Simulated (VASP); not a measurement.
# VMo2Se4: single point with r2SCAN

VMo2Se4:

```
Se V Mo
1.0
     0.00000    3.36302    0.00000
     6.18252    0.00000    0.00000
    -2.78340    1.68151   -6.05623
Se V Mo
4 1 2
Direct
  0.36750 0.97260 0.26500
  0.63250 0.02740 0.73500
  0.89380 0.44930 0.21240
  0.10620 0.55070 0.78760
  0.00000 0.00000 0.00000
  0.25610 0.69040 0.48780
  0.74390 0.30960 0.51220
```

```yaml
Program: VASP 6.6.1
Task: single point
Functional: r2SCAN
Potentials_or_basis: VASP PAW PBE potentials, release 64 (Se, V_sv, Mo_sv)
Cutoff: 520 eV
k_mesh: 6 × 3 × 6
Occupations: fermi-dirac, width 0.1 eV
Spin: no spin polarisation
Dipole_correction: no
Further_INCAR_settings: ALGO = Normal; EDIFF = 1e-06; NBANDS = 42
```

```yaml
Pressure: 2.3 GPa
Largest_force: 0.847 eV/Å
Band_gap_on_the_k_mesh: zero (an odd number of electrons rules out a gap without spin polarisation)
```

Forces on the atoms (eV/Å):
```
Se  -0.531  0.000 -0.194
Se   0.531  0.000  0.194
Se  -0.324  0.000  0.602
Se   0.324  0.000 -0.602
V    0.000  0.000  0.000
Mo  -0.840  0.000 -0.110
Mo   0.840  0.000  0.110
```

Stress tensor (GPa, compression positive):
```
 1.88  0.00 -0.78
 0.00  0.46  0.00
-0.78  0.00  4.68
```

Levels at points of the mesh, in eV from the Fermi level:
```tsv
k point	band 30	band 31	band 32	band 33	band 34	band 35	band 36	band 37
(0.00, 0.00, 0.00)	-1.19	-0.97	-0.78	-0.71	-0.13	0.78	0.97	1.18
(0.50, 0.00, 0.00)	-1.68	-0.58	0.02	0.20	0.95	1.07	1.14	1.26
(0.00, 0.00, 0.50)	-1.06	-0.72	-0.59	-0.34	-0.06	0.21	0.95	1.22
```

It took 6.7 min on 1 thread of AMD EPYC 9R45 96-Core Processor (Zen 5), on a shared host, peak memory 0.36 GiB.

Caveat: the PAW data sets were made with another functional, which shifts forces and pressure a little; an odd number of electrons without spin polarisation forces a metal; a magnetic or distorted state may lie lower; the run has no spin polarisation. With open d or f shells a metallic result of r2SCAN can be an artefact of self-interaction; +U or a hybrid may open a gap.
